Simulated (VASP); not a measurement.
MoS4, 5 atoms in the cell. The cell holds a slab with vacuum, 5 atoms: a = 3.142 Å, b = 3.142 Å, c = 46.558 Å, α = 90.00°, β = 90.00°, γ = 120.00°. 

| Quantity | Value |
| --- | --- |
| Program | VASP 6.6.1 |
| Task | relaxation of the atoms |
| Functional | PBEsol |
| Potentials or basis | VASP PAW PBE potentials, release 64 (S, Mo_sv) |
| Cutoff | 520 eV |
| k mesh | 9 × 9 × 1 |
| Occupations | gaussian, width 0.05 eV |
| Spin | no spin polarisation |
| Dipole correction | yes |
| Further INCAR settings | ALGO = Normal; EDIFF = 1e-07; IBRION = 2; EDIFFG = -0.02; NSW = 80 |

Potentials or basis: VASP PAW PBE potentials, release 64 (S, Mo_sv).

Command:

```console
$ cat potpaw_PBE.64/S/POTCAR potpaw_PBE.64/Mo_sv/POTCAR > POTCAR
$ mpirun -np 1 vasp_std > vasp.out
```

Hardware: 1 thread of Intel(R) Xeon(R) Processor (Emerald Rapids) (shared host).

Task: How long does it take, and how much memory?

Result: Run time: 6.3 min on 1 thread of Intel(R) Xeon(R) Processor (Emerald Rapids) (shared host), peak memory 0.51 GiB. Counts: scf iterations 49, k points 12, ion steps 1.
